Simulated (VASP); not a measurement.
# Si2P (P-6m2) in VASP: notebook, part 2 of 2

VASP 6.6.1. Earlier steps stand in the parts before.

## (3) Relaxation of cell and atoms, PBE

The input, INCAR:

```
SYSTEM = Si2P
  PREC = Accurate
  ENCUT = 500
  EDIFF = 1E-7
  ISMEAR = 0
  SIGMA = 0.2
  LREAL = .FALSE.
  LASPH = .TRUE.
  NELM = 120
  ALGO = Normal
  ISIF = 3
  LWAVE = .FALSE.
  LCHARG = .FALSE.
  GGA = PE
  IBRION = 2
  NSW = 36
  EDIFFG = -0.08
  GGA_COMPAT = .FALSE.
  NELMIN = 4
```

The input, KPOINTS:

```
Automatic mesh
0
G
  8 8 2
  0 0 0
```

The input, POSCAR:

```
Si2P
1.0
    2.5930256900      0.0000000000      0.0000000000
   -1.2965128500      2.2456261200      0.0000000000
    0.0000000000      0.0000000000     11.5329503400
Si P
2 1
Direct
    0.6666666700      0.3333333300      0.6052600100
    0.6666666700      0.3333333300      0.3947399900
    0.0000000000      0.0000000000      0.5000000000
```

Potentials or basis: VASP PAW PBE potentials, release 64 (Si, P).

The run is started by

```bash
$ cat potpaw_PBE.64/Si/POTCAR potpaw_PBE.64/P/POTCAR > POTCAR
$ mpirun -np 1 vasp_std > vasp.out
```

OUTCAR:

```text
SYSTEM = Si2P
   PREC = Accurate
   ENCUT = 500
   EDIFF = 1E-7
   ISMEAR = 0
   LREAL = .FALSE.
   LASPH = .TRUE.
   NELM = 120
   ISIF = 3
   GGA = PE
   IBRION = 2
   NSW = 36
   EDIFFG = -0.08
   NELMIN = 4

 ion  position               nearest neighbor table
   1  0.667  0.333  0.605-   3 1.93   3 1.93   3 1.93   2 2.43
   2  0.667  0.333  0.395-   3 1.93   3 1.93   3 1.93   1 2.43
   3  0.000  0.000  0.500-   1 1.93   2 1.93   1 1.93   2 1.93   1 1.93   2 1.93

  LATTYP: Found a hexagonal cell.
 ALAT       =     2.5930256900
 C/A-ratio  =     4.4476807092

  Lattice vectors:

 A1 = (   2.5930256900,   0.0000000000,   0.0000000000)
 A2 = (  -1.2965128500,   2.2456261200,   0.0000000000)
 A3 = (   0.0000000000,   0.0000000000,  11.5329503400)

Analysis of symmetry for initial positions (statically):
=====================================================================
 Subroutine PRICEL returns:
 Original cell was already a primitive cell.

 Routine SETGRP: Setting up the symmetry group for a
 hexagonal supercell.

 Subroutine GETGRP returns: Found 12 space group operations
 (whereof 12 operations were pure point group operations)
 out of a pool of 24 trial point group operations.

The static configuration has the point symmetry D_3h.

Analysis of symmetry for dynamics (positions and initial velocities):
=====================================================================
 Subroutine PRICEL returns:
 Original cell was already a primitive cell.

 Routine SETGRP: Setting up the symmetry group for a
 hexagonal supercell.

 Subroutine GETGRP returns: Found 12 space group operations
 (whereof 12 operations were pure point group operations)
 out of a pool of 24 trial point group operations.

The dynamic configuration has the point symmetry D_3h.

 Subroutine INISYM returns: Found 12 space group operations
 (whereof 12 operations are pure point group operations),
 and found     1 'primitive' translations

----------------------------------------------------------------------------------------

[... 81 lines left out ...]
   ISTART =      0    job   : 0-new  1-cont  2-samecut
   ICHARG =      2    charge: 1-file 2-atom 10-const
   ISPIN  =      1    spin polarized calculation?
   LNONCOLLINEAR =      F non collinear calculations
   LSORBIT =      F    spin-orbit coupling
   LASPH  =      T    aspherical Exc in radial PAW
   ENCUT  =  500.0 eV  36.75 Ry    6.06 a.u.   4.73  4.73 21.03*2*pi/ulx,y,z
   NELM   =    120;   NELMIN=  4; NELMDL= -5     # of ELM steps
   EDIFF  = 0.1E-06   stopping-criterion for ELM
   LREAL  =      F    real-space projection
   EDIFFG = -.8E-01   stopping-criterion for IOM
   NSW    =     36    number of steps for IOM
   IBRION =      2    ionic relax: 0-MD 1-quasi-New 2-CG
   NFREE  =      1    steps in history (QN), initial steepest desc. (CG)
   ISIF   =      3    stress and relaxation
   ISYM   =      2    0-nonsym 1-usesym 2-fastsym
   POTIM  = 0.5000    time-step for ionic-motion
   TEBEG  =    0.0;   TEEND  =   0.0 temperature during run
   PSTRESS=    0.0 pullay stress
   NELECT =      13.0000    total number of electrons
   NUPDOWN=      -1.0000    fix difference up-down
   EMIN   =  10.00;   EMAX   =-10.00  energy-range for DOS
   EFERMI =   0.00;   METHOD = LEGACY
   ISMEAR =     0;   SIGMA  =   0.20  broadening in eV -4-tet -1-fermi 0-gaus
   EFERMI_NEDOS =   21; number of points for ismear=-14 and -15
   IALGO  =     38    algorithm
   IMIX   =      4    mixing-type and parameters
     AMIX     =   0.40;   BMIX     =  1.00
     AMIX_MAG =   1.60;   BMIX_MAG =  1.00
  volume/ion in A,a.u.               =      22.39       151.06
  Fermi-wavevector in a.u.,A,eV,Ry     =   0.947024  1.789616 12.202449  0.896855
  Thomas-Fermi vector in A             =   2.075078
   LORBIT       =      0    0 simple, 1 ext, 2 COOP (PROOUT), +10 PAW based schemes
   GGA     = PE    functional components
   LHFCALC =     F    Hartree Fock is set to
   AEXX    =    0.0000 exact exchange contribution
   IVDW    =     0    specifies the selected vdW correction
   LEPSILON=     F    determine dielectric tensor
   LRPA    =     F    only Hartree local field effects (RPA)
 conjugate gradient relaxation of ions
 non-spin polarized calculation
 Gauss-broadening in eV      SIGMA  =   0.20
  energy-cutoff  :      500.00
  volume of cell :       67.16
 maximum number of plane-waves:      1735
 NGX is ok and might be reduce to    20
   NGX =  9   NGY =  9   NGZ = 43

--------------------------------------- Ionic step        1  -------------------------------------------

 number of electron      13.0000000 magnetization

 Free energy of the ion-electron system (eV)
  ---------------------------------------------------
  ext. energy  EPLUGINS =         0.00000000
  ---------------------------------------------------
  free energy    TOTEN  =        -4.75627350 eV

  energy without entropy =       -4.72331830  energy(sigma->0) =       -4.73979590

 E-fermi :   4.5296     XC(G=0):  -6.8621

 val. band max:        4.5215273101   @ k =   0.2500  -0.0000   0.0000
 cond. band min:       4.5592184661   @ k =   0.3750  -0.0000   0.0000
 fundamental gap:      0.0376911560
 Fermi energy:         4.5296136163
[... 820 lines left out ...]
--------------------------------------- Ionic step        9  -------------------------------------------

 number of electron      12.9999999 magnetization

 Free energy of the ion-electron system (eV)
  ---------------------------------------------------
  ext. energy  EPLUGINS =         0.00000000
  ---------------------------------------------------
  free energy    TOTEN  =       -13.99169055 eV

  energy without entropy =      -13.97239966  energy(sigma->0) =      -13.98204510

 E-fermi :   1.7073     XC(G=0):  -6.1114

 val. band max:        1.4379462013   @ k =   0.3750   0.1250   0.5000
 cond. band min:       1.8942824698   @ k =   0.3750   0.1250   0.5000
 fundamental gap:      0.4563362685
 Fermi energy:         1.7072879418
[... 288 lines left out ...]
  FREE ENERGIE OF THE ION-ELECTRON SYSTEM (eV)
  ---------------------------------------------------
  free  energy   TOTEN  =       -13.9916905486 eV

  energy  without entropy=      -13.9723996602  energy(sigma->0) =      -13.98204510

 reached required accuracy - stopping structural energy minimisation
```

CONTCAR:

```text
Si2P
   1.00000000000000
     2.9653678359752513   -0.0000000008290386    0.0000000000000000
    -1.4826839244235628    2.5680838776401003   -0.0000000000000000
     0.0000000000000000   -0.0000000000000000   13.2803660004328599
  Si              P
     2     1
Direct
     0.6666666699999979    0.3333333300000021    0.6351039928644031
     0.6666666699999979    0.3333333300000021    0.3648960071355968
     0.0000000000000000    0.0000000000000000    0.5000000000000000

  0.00000000E+00  0.00000000E+00  0.00000000E+00
  0.00000000E+00  0.00000000E+00  0.00000000E+00
  0.00000000E+00  0.00000000E+00  0.00000000E+00
```

Run time: 1.7 min. Hardware: 1 thread of Intel Xeon 8481C, shared host; peak memory 0.18 GiB.

What came out:

* Free energy: -13.9917 eV
* Relaxed cell: a = 2.965 Å, b = 2.965 Å, c = 13.280 Å, α = 90.00°, β = 90.00°, γ = 120.00°
* Space group after relaxing (to 0.1 Å): P-6m2 (No. 187)
* Energy gained by relaxing: 3078.5 meV/atom
* Ionic steps: 9
* Band gap on the k mesh: zero (an odd number of electrons rules out a gap without spin polarisation)

Step by step:
| step | energy change (eV) | largest force (eV/Å) | pressure (GPa) | volume (Å³) |
| --- | --- | --- | --- | --- |
| 1 | 0.0000 | 14.5176 | 81.13 | 67.16 |
| 2 | -2.5319 | 1.1223 | -5.01 | 248.54 |
| 3 | -4.1600 | 1.3408 | -6.11 | 209.17 |
| 4 | -5.6843 | 1.4688 | -6.95 | 178.36 |
| 5 | -8.9787 | 0.8587 | -4.42 | 113.86 |
| 6 | -8.8186 | 1.6676 | 9.19 | 88.47 |
| 7 | -9.2172 | 0.2662 | -1.45 | 103.88 |
| 8 | -9.2353 | 0.0831 | 0.16 | 100.38 |
| 9 | -9.2354 | 0.0002 | -0.22 | 101.13 |

Final structure:
```cif
data_structure
_symmetry_space_group_name_H-M 'P 1'
_symmetry_Int_Tables_number 1
_cell_length_a 2.9654
_cell_length_b 2.9654
_cell_length_c 13.2804
_cell_angle_alpha 90.000
_cell_angle_beta 90.000
_cell_angle_gamma 120.000
_cell_volume 101.13
loop_
_atom_site_label
_atom_site_type_symbol
_atom_site_fract_x
_atom_site_fract_y
_atom_site_fract_z
_atom_site_occupancy
Si1 Si 0.66667 0.33333 0.63510 1
Si2 Si 0.66667 0.33333 0.36490 1
P1 P 0.00000 0.00000 0.50000 1
```

Levels at points of the mesh, in eV from the Fermi level:
```
           k point  band 4  band 5  band 6  band 7  band 8  band 9  band 10
(0.00, 0.00, 0.00)   -3.55    1.59    2.48    2.48    4.26    4.51     6.57
(0.50, 0.00, 0.00)   -5.27   -2.59   -1.46   -0.57    0.69    2.48     3.17
(0.00, 0.00, 0.50)   -3.55    1.65    2.48    2.48    3.57    6.11     6.57
(0.50, 0.00, 0.50)   -5.27   -2.59   -1.46   -0.57    0.69    2.48     3.17
```

Caveat: the volume moved by over 15 % at a fixed basis, so the end points are rough; there is no dipole correction, which matters where the two faces differ; the relaxation moved the vacuum too, so the length across it says nothing of the material; an odd number of electrons without spin polarisation forces a metal; a magnetic or distorted state may lie lower.

The gap in the log of VASP goes by the Fermi energy; the results here count the filled bands.